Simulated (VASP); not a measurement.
# CoO (P3m1) in VASP: notebook

CoO is run at these levels: PBE; tasks: single point.

All numbers are computed with VASP 6.6.1; they aren't measurements. Logs are shortened: lines on timing, memory, paths and dates and some standing lists are left out, and cuts for length are marked.

### 1 The cell of the first run

The typed cell holds 4 atoms: a = 3.198 Å, b = 3.198 Å, c = 5.229 Å, α = 90.00°, β = 90.00°, γ = 120.00°.

### 2 Single point, PBE

Input file INCAR:

```
PREC = Accurate
ENCUT = 520
EDIFF = 1E-6
ISMEAR = -1
SIGMA = 0.05
LREAL = F
LASPH = T
NELM = 100
ALGO = Normal
ISIF = 2
LWAVE = F
LCHARG = T
GGA = PE
LELF = T
LVHAR = T
NBANDS = 23
```

Input file KPOINTS:

```
regular mesh
0
Gamma
  10 10 5
```

Input file POSCAR:

```
CoO
1.0
    3.1976457435      0.0000000000      0.0000000000
   -1.5988228718      2.7692424462      0.0000000000
    0.0000000000      0.0000000000      5.2287097100
Co O
2 2
Direct
    0.3333333333      0.6666666667      0.5033624100
    0.0000000000      0.0000000000      0.0034741400
    0.3333333333      0.6666666667      0.8715556000
    0.0000000000      0.0000000000      0.3716088500
```

Potentials or basis: VASP PAW PBE potentials, release 64 (Co, O).

Launch:

```
cat potpaw_PBE.64/Co/POTCAR potpaw_PBE.64/O/POTCAR > POTCAR
mpirun -np 1 vasp_std > vasp.out
```

OUTCAR:

```text
PREC = Accurate
   ENCUT = 520
   EDIFF = 1E-6
   ISMEAR = -1
   LREAL = F
   LASPH = T
   NELM = 100
   ISIF = 2
   GGA = PE

 ion  position               nearest neighbor table
   1  0.333  0.667  0.503-   3 1.93   4 1.97   4 1.97   4 1.97
   2  0.000  0.000  0.003-   4 1.92   3 1.97   3 1.97   3 1.97
   3  0.333  0.667  0.872-   1 1.93   2 1.97   2 1.97   2 1.97
   4  0.000  0.000  0.372-   2 1.92   1 1.97   1 1.97   1 1.97

  LATTYP: Found a hexagonal cell.
 ALAT       =     3.1976457435
 C/A-ratio  =     1.6351747909

  Lattice vectors:

 A1 = (   3.1976457435,   0.0000000000,   0.0000000000)
 A2 = (  -1.5988228718,   2.7692424462,   0.0000000000)
 A3 = (   0.0000000000,   0.0000000000,   5.2287097100)

Analysis of symmetry for initial positions (statically):
=====================================================================
 Subroutine PRICEL returns:
 Original cell was already a primitive cell.

 Routine SETGRP: Setting up the symmetry group for a
 hexagonal supercell.

 Subroutine GETGRP returns: Found  6 space group operations
 (whereof  6 operations were pure point group operations)
 out of a pool of 24 trial point group operations.

The static configuration has the point symmetry C_3v.

Analysis of symmetry for dynamics (positions and initial velocities):
=====================================================================
 Subroutine PRICEL returns:
 Original cell was already a primitive cell.

 Routine SETGRP: Setting up the symmetry group for a
 hexagonal supercell.

 Subroutine GETGRP returns: Found  6 space group operations
 (whereof  6 operations were pure point group operations)
 out of a pool of 24 trial point group operations.

The dynamic configuration has the point symmetry C_3v.

 Subroutine INISYM returns: Found  6 space group operations
 (whereof  6 operations are pure point group operations),
 and found     1 'primitive' translations

----------------------------------------------------------------------------------------

                                     Primitive cell

  volume of cell :      46.3005

  direct lattice vectors                    reciprocal lattice vectors
     3.197645743  0.000000000  0.000000000     0.312730077  0.180554794  0.000000000
    -1.598822872  2.769242446  0.000000000     0.000000000  0.361109588  0.000000000
     0.000000000  0.000000000  5.228709710     0.000000000  0.000000000  0.191251773

  length of vectors
     3.197645743  3.197645744  5.228709710     0.361109588  0.361109588  0.191251773

  position of ions in fractional coordinates (direct lattice)
     0.333333333  0.666666667  0.503362410
     0.000000000  0.000000000  0.003474140
     0.333333333  0.666666667  0.871555600
     0.000000000  0.000000000  0.371608850

  ion indices of the primitive-cell ions
   primitive index   ion index
                 1           1
                 2           2
                 3           3
                 4           4

----------------------------------------------------------------------------------------

 KPOINTS: regular mesh

Automatic generation of k-mesh.
 Grid dimensions read from file:
 generate k-points for:   10   10    5

 Generating k-lattice:

  Cartesian coordinates                     Fractional coordinates (reciprocal lattice)
     0.031273008  0.018055479  0.000000000     0.100000000 -0.000000000  0.000000000
     0.000000000  0.036110959  0.000000000     0.000000000  0.100000000  0.000000000
     0.000000000  0.000000000  0.038250355     0.000000000  0.000000000  0.200000000

  Length of vectors
     0.036110959  0.036110959  0.038250355

  Shift w.r.t. Gamma in fractional coordinates (k-lattice)
     0.000000000  0.000000000  0.000000000

 Subroutine IBZKPT returns following result:
 ===========================================

 Found     58 irreducible k-points:

 Following reciprocal coordinates:
            Coordinates               Weight
  0.000000  0.000000  0.000000      1.000000
  0.100000  0.000000  0.000000      6.000000
  0.200000  0.000000  0.000000      6.000000
  0.300000  0.000000  0.000000      6.000000
  0.400000  0.000000  0.000000      6.000000
  0.500000  0.000000  0.000000      3.000000
[... 16 lines left out ...]
  0.000000  0.400000  0.200000      6.000000
  0.500000  0.000000  0.200000      6.000000
 [... further k-points ...]
   k-points           NKPTS =     58   k-points in BZ     NKDIM =     58   number of bands    NBANDS=     23
   number of dos      NEDOS =    301   number of ions     NIONS =      4
   total plane-waves  NPLWV =  23040
   dimension x,y,z NGX =    24 NGY =   24 NGZ =   40
   dimension x,y,z NGXF=    48 NGYF=   48 NGZF=   80
   ions per type =               2   2
   NGX,Y,Z   is equivalent  to a cutoff of  12.48, 12.48, 12.72 a.u.
   NGXF,Y,Z  is equivalent  to a cutoff of  24.96, 24.96, 25.44 a.u.
 SYSTEM =  unknown system
   PREC   = accura    normal or accurate (medium, high low for compatibility)
[... 67 lines left out ...]
      4       0.1392      2.00000
      5       0.2865      2.00000
      6       0.2865      2.00000
[... 15 lines left out ...]
     22      19.8746      0.00000
     23      19.8747      0.00000

 k-point     2 :       0.1000    0.0000    0.0000
  band No.  band energies     occupation
      1     -14.2126      2.00000
      2     -13.6339      2.00000
      3      -1.0116      2.00000
      4       0.1039      2.00000
      5       0.1760      2.00000
      6       0.3062      2.00000
[... 15 lines left out ...]
     22      18.4601      0.00000
     23      19.7699      0.00000

 k-point     3 :       0.2000    0.0000    0.0000
  band No.  band energies     occupation
      1     -14.0812      2.00000
      2     -13.5804      2.00000
      3      -0.7694      2.00000
      4      -0.2594      2.00000
      5       0.1483      2.00000
      6       0.2898      2.00000
[... 15 lines left out ...]
     22      16.6140      0.00000
     23      19.0434      0.00000

 k-point     4 :       0.3000    0.0000    0.0000
  band No.  band energies     occupation
      1     -13.9064      2.00000
      2     -13.5222      2.00000
      3      -0.6793      2.00000
      4      -0.4001      2.00000
      5      -0.1211      2.00000
      6       0.3703      2.00000
[... 15 lines left out ...]
     22      14.9960      0.00000
     23      18.0806      0.00000

 k-point     5 :       0.4000    0.0000    0.0000
  band No.  band energies     occupation
      1     -13.7455      2.00000
      2     -13.4908      2.00000
      3      -0.8354      2.00000
      4      -0.5226      2.00000
      5      -0.0409      2.00000
      6       0.4420      2.00000
[... 15 lines left out ...]
     22      15.2670      0.00000
     23      17.2028      0.00000

 k-point     6 :       0.5000    0.0000    0.0000
  band No.  band energies     occupation
      1     -13.6727      2.00000
      2     -13.4892      2.00000
      3      -0.8597      2.00000
      4      -0.6610      2.00000
      5       0.0575      2.00000
      6       0.4537      2.00000
[... 15 lines left out ...]
     22      15.5904      0.00000
     23      16.8734      0.00000

 k-point     7 :       0.1000    0.1000    0.0000
  band No.  band energies     occupation
      1     -14.1226      2.00000
      2     -13.5965      2.00000
      3      -0.8410      2.00000
      4      -0.1548      2.00000
      5       0.2186      2.00000
      6       0.2756      2.00000
[... 353 lines left out ...]
     22      15.2425      0.00000
     23      17.6007      0.00000

 k-point    21 :       0.0000    0.3000    0.2000
  band No.  band energies     occupation
      1     -13.8683      2.00000
      2     -13.5573      2.00000
      3      -0.7892      2.00000
      4      -0.6241      2.00000
      5       0.0831      2.00000
      6       0.3847      2.00000
[... 15 lines left out ...]
     22      15.2429      0.00000
     23      17.6000      0.00000

 k-point    22 :       0.4000    0.0000    0.2000
  band No.  band energies     occupation
      1     -13.7189      2.00000
      2     -13.5127      2.00000
      3      -0.9348      2.00000
      4      -0.7321      2.00000
      5       0.1277      2.00000
      6       0.4671      2.00000
[... 15 lines left out ...]
     22      15.2193      0.00000
     23      17.1968      0.00000

 k-point    23 :       0.0000    0.4000    0.2000
  band No.  band energies     occupation
      1     -13.7189      2.00000
      2     -13.5127      2.00000
      3      -0.9351      2.00000
      4      -0.7316      2.00000
      5       0.1274      2.00000
      6       0.4673      2.00000
[... 15 lines left out ...]
     22      15.2207      0.00000
     23      17.1958      0.00000

 k-point    24 :       0.5000    0.0000    0.2000
  band No.  band energies     occupation
      1     -13.6526      2.00000
      2     -13.5039      2.00000
      3      -0.9755      2.00000
      4      -0.8096      2.00000
      5       0.1724      2.00000
      6       0.4799      2.00000
[... 15 lines left out ...]
     22      15.1511      0.00000
     23      17.1821      0.00000

 [... further k-points ...]
[... 5 lines left out ...]
  --------------------------------------------------------------------------------------
  -------------------------------------------------------------------------------------
  Total       -4.9988709     -4.9988709     -2.7639191      0.0000000      0.0000000      0.0000000
  in kB     -172.9802991   -172.9802991    -95.6423099      0.0000000      0.0000000      0.0000000
  external PRESSURE =    -147.2009694 kB  Pullay stress =       0.0000000 kB

 VOLUME and BASIS-vectors are now :
 -----------------------------------------------------------------------------
  energy-cutoff  :      520.00
  volume of cell :       46.30
      direct lattice vectors                 reciprocal lattice vectors
     3.197645743  0.000000000  0.000000000     0.312730077  0.180554794  0.000000000
    -1.598822872  2.769242446  0.000000000     0.000000000  0.361109588  0.000000000
     0.000000000  0.000000000  5.228709710     0.000000000  0.000000000  0.191251773

 POSITION                                       TOTAL-FORCE (eV/Angst)
 -----------------------------------------------------------------------------------
     -0.00000      1.84616      2.63194         0.000000     -0.000000     -0.083493
      0.00000      0.00000      0.01817        -0.000000     -0.000000     -0.086302
     -0.00000      1.84616      4.55711         0.000000      0.000000      0.083970
      0.00000      0.00000      1.94303         0.000000     -0.000000      0.085824
 -----------------------------------------------------------------------------------
    total drift:                               -0.000000     -0.000001     -0.000166

  FREE ENERGIE OF THE ION-ELECTRON SYSTEM (eV)
  ---------------------------------------------------
  free  energy   TOTEN  =       -25.8106363142 eV

  energy  without entropy=      -25.7582819835  energy(sigma->0) =      -25.78445915
```

Wall time 36 s (1 thread of Intel Xeon Platinum 8488C (Sapphire Rapids), shared host); peak memory 0.19 GiB.

Results:

| Quantity | Value |
| --- | --- |
| Free energy | -25.8106 eV |
| Pressure | -14.7 GPa |
| Largest force | 0.086 eV/Å |
| Band gap on the k mesh | zero (bands 15 and 16 overlap by 1.02 eV) |

Forces in eV/Å, atoms in the order of the input:
```
Co   0.000  0.000 -0.083
Co   0.000  0.000 -0.086
O    0.000  0.000  0.084
O    0.000  0.000  0.086
```

Levels at points of the mesh, in eV from the Fermi level:
```csv
k point,band 13,band 14,band 15,band 16,band 17,band 18
"(0.00, 0.00, 0.00)",-0.94,0.27,0.39,0.39,1.22,1.30
"(0.50, 0.00, 0.00)",-0.93,-0.80,-0.47,-0.35,0.49,0.57
```

Caveat: the stress differs along the axes, from -17 to -10 GPa; the run has no spin polarisation; semilocal functionals often make such compounds metallic where correlation or magnetic order opens a gap, which also shifts bond lengths.

### 3 Single point, PBE, collinear spin, antiferromagnetic start

Input file INCAR:

```
SYSTEM = CoO
PREC = Accurate
ENCUT = 520
EDIFF = 1E-6
ISMEAR = -1
SIGMA = 0.05
LREAL = .FALSE.
LASPH = .TRUE.
NELM = 150
ALGO = Normal
ISIF = 2
LWAVE = .FALSE.
LCHARG = .FALSE.
ISPIN = 2
MAGMOM = 2 -2 0 0
LORBIT = 11
LMAXMIX = 4
GGA = PE
NBANDS = 27
```

Input file KPOINTS:

```
regular mesh
0
G
  10 10 5
  0 0 0
```

POSCAR is that of step 2.

Potentials or basis: VASP PAW PBE potentials, release 64 (Co, O).

Launch:

```
cat potpaw_PBE.64/Co/POTCAR potpaw_PBE.64/O/POTCAR > POTCAR
mpirun -np 1 vasp_std > vasp.out
```

It took 86 s on 1 thread of Intel Xeon Platinum 8488C (Sapphire Rapids), shared host; peak memory 0.24 GiB.

It converged, with:

```
Free energy                                           : -26.7828 eV
Pressure                                              : -0.7 GPa
Largest force                                         : 0.171 eV/Å
Band gap on the k mesh                                : 0.15 eV (least direct gap 0.22 eV)
Net moment                                            : 0.00 μB per cell
Site moments                                          : Co +2.29, -2.29; O -0.15, +0.15 μB
Valence electrons inside the program's atomic spheres : Co 7.99; O 4.99
```

Forces in eV/Å, atoms in the order of the input:
```
Co   0.000  0.000  0.171
Co   0.000  0.000  0.164
O    0.000  0.000 -0.166
O    0.000  0.000 -0.168
```

Stress tensor (GPa, compression positive):
```
-0.95  0.00  0.00
 0.00 -0.95  0.00
 0.00  0.00 -0.17
```

Levels at points of the mesh, in eV from the valence-band top:
Spin up:
```
           k point  band 11  band 12  band 13  band 14  band 15  band 16  band 17  band 18  band 19  band 20
(0.00, 0.00, 0.00)    -1.67    -1.00    -1.00    -0.04    -0.04     0.30     1.69     2.15     2.15     5.63
(0.50, 0.00, 0.00)    -1.92    -1.79    -1.38    -0.33    -0.08     0.15     0.88     1.40     5.86     6.22
```
Spin down:
| k point | band 13 | band 14 | band 15 | band 16 | band 17 | band 18 |
| --- | --- | --- | --- | --- | --- | --- |
| (0.00, 0.00, 0.00) | -1.00 | -0.04 | -0.04 | 0.30 | 1.69 | 2.15 |
| (0.50, 0.00, 0.00) | -1.38 | -0.33 | -0.08 | 0.15 | 0.88 | 1.40 |

A k mesh can miss the band edges.

### 4 Single point, PBE, collinear spin, ferrimagnetic start

Input file INCAR:

```
PREC = Accurate
ENCUT = 520
EDIFF = 1E-6
ISMEAR = -1
SIGMA = 0.05
LREAL = False
LASPH = True
NELM = 150
ALGO = Normal
ISIF = 2
LWAVE = False
LCHARG = False
ISPIN = 2
MAGMOM = 2 -1 0 0
LORBIT = 11
LMAXMIX = 4
GGA = PE
NBANDS = 27
```

Input file KPOINTS:

```
Automatic mesh
0
Gamma
  10 10 5
```

POSCAR is that of step 3.

Launch:

```
cat potpaw_PBE.64/Co/POTCAR potpaw_PBE.64/O/POTCAR > POTCAR
mpirun -np 1 vasp_std > vasp.out
```

It took 88 s on 1 thread of Intel Xeon Platinum 8488C (Sapphire Rapids), shared host; peak memory 0.24 GiB.

Results (log left out):

```yaml
Free_energy: -26.7828 eV
Pressure: -0.7 GPa
Largest_force: 0.170 eV/Å
Band_gap_on_the_k_mesh: 0.14 eV (least direct gap 0.22 eV)
Net_moment: 0.00 μB per cell
Site_moments: Co +2.30, -2.29; O -0.15, +0.15 μB
Valence_electrons_inside_the_program's_atomic_spheres: Co 7.99; O 4.99
```

Forces in eV/Å, atoms in the order of the input:
```
Co   0.000  0.000  0.170
Co   0.000  0.000  0.164
O    0.000  0.000 -0.165
O    0.000  0.000 -0.169
```

Stress tensor (GPa, compression positive):
```
-0.96  0.00  0.00
 0.00 -0.96  0.00
 0.00  0.00 -0.21
```

Levels at points of the mesh, in eV from the valence-band top:
Spin up:
```csv
k point,band 11,band 12,band 13,band 14,band 15,band 16,band 17,band 18,band 19,band 20
"(0.00, 0.00, 0.00)",-1.67,-1.00,-1.00,-0.04,-0.04,0.29,1.69,2.15,2.15,5.63
"(0.50, 0.00, 0.00)",-1.92,-1.79,-1.38,-0.34,-0.09,0.14,0.88,1.40,5.86,6.22
```
Spin down:
| k point | band 11 | band 12 | band 13 | band 14 | band 15 | band 16 | band 17 | band 18 | band 19 | band 20 |
| --- | --- | --- | --- | --- | --- | --- | --- | --- | --- | --- |
| (0.00, 0.00, 0.00) | -1.67 | -1.00 | -1.00 | -0.04 | -0.04 | 0.30 | 1.69 | 2.15 | 2.15 | 5.63 |
| (0.50, 0.00, 0.00) | -1.92 | -1.79 | -1.38 | -0.33 | -0.08 | 0.15 | 0.88 | 1.41 | 5.86 | 6.22 |

A k mesh can miss the band edges.

### 5 Single point, PBE, collinear spin, ferromagnetic start

Input file INCAR:

```
PREC = Accurate ; ENCUT = 520
EDIFF = 1E-6 ; ISMEAR = -1
SIGMA = 0.05 ; LREAL = F
LASPH = T ; NELM = 150
ALGO = Normal ; ISIF = 2
LWAVE = F ; LCHARG = F
ISPIN = 2 ; MAGMOM = 1.71 1.24 0 0
LORBIT = 11 ; LMAXMIX = 4
GGA = PE ; NBANDS = 27
```

Input file KPOINTS:

```
regular mesh
0
Gamma
  10 10 5
```

POSCAR is that of step 4.

Launch:

```
cat potpaw_PBE.64/Co/POTCAR potpaw_PBE.64/O/POTCAR > POTCAR
mpirun -np 1 vasp_std > vasp.out
```

Wall time 88 s (1 thread of Intel Xeon Platinum 8488C (Sapphire Rapids), shared host); peak memory 0.24 GiB.

It converged, with:

| Item | Value |
| --- | --- |
| Free energy | -26.6237 eV |
| Pressure | 1.4 GPa |
| Largest force | 0.310 eV/Å |
| Net moment | 5.85 μB per cell |
| Site moments | Co +2.50; O +0.31 μB |
| Valence electrons inside the program's atomic spheres | Co 7.97; O 5.00 |

Forces on the atoms (eV/Å):
```
Co   0.000  0.000 -0.303
Co   0.000  0.000 -0.310
O    0.000  0.000  0.307
O    0.000  0.000  0.306
```

Stress tensor (GPa, compression positive):
```
0.30 0.00 0.00
0.00 0.30 0.00
0.00 0.00 3.70
```

Levels at points of the mesh, in eV from the Fermi level:
Spin up:
| k point | band 16 | band 17 | band 18 | band 19 | band 20 | band 21 |
| --- | --- | --- | --- | --- | --- | --- |
| (0.00, 0.00, 0.00) | -0.05 | 0.16 | 0.16 | 0.21 | 5.40 | 7.00 |
| (0.50, 0.00, 0.00) | -1.69 | -0.62 | -0.56 | 5.61 | 5.96 | 7.08 |
Spin down:
```
           k point  band 9  band 10  band 11  band 12  band 13  band 14  band 15  band 16
(0.00, 0.00, 0.00)   -0.88    -0.88    -0.25    -0.25     0.28     0.71     1.62     1.62
(0.50, 0.00, 0.00)   -0.83    -0.60    -0.34    -0.22     0.14     0.30     0.78     0.85
```

Caveat: semilocal functionals often make such compounds metallic where correlation or magnetic order opens a gap, which also shifts bond lengths.

### 6 Overview

```tsv
spin	gap on the mesh (eV)	pressure (GPa)	moment (μB)	largest force (eV/Å)
off	none	-14.7	-	0.09
collinear, antiferromagnetic start	0.15	-0.7	0.00	0.17
collinear, ferrimagnetic start	0.14	-0.7	0.00	0.17
collinear, ferromagnetic start	none	1.4	5.85	0.31
```

Alike in all rows: task single point; level PBE; potentials or basis VASP PAW PBE potentials, release 64 (Co, O); cell as given; k mesh 10 × 10 × 5; cutoff (eV) 520; smearing fermi-dirac 0.05 eV.

Caveats: semilocal functionals often make such compounds metallic where correlation or magnetic order opens a gap, which also shifts bond lengths (at least some runs); the stress differs along the axes, from -17 to -10 GPa (at least some runs).

Absolute energies hang on the potentials; compare differences alone.
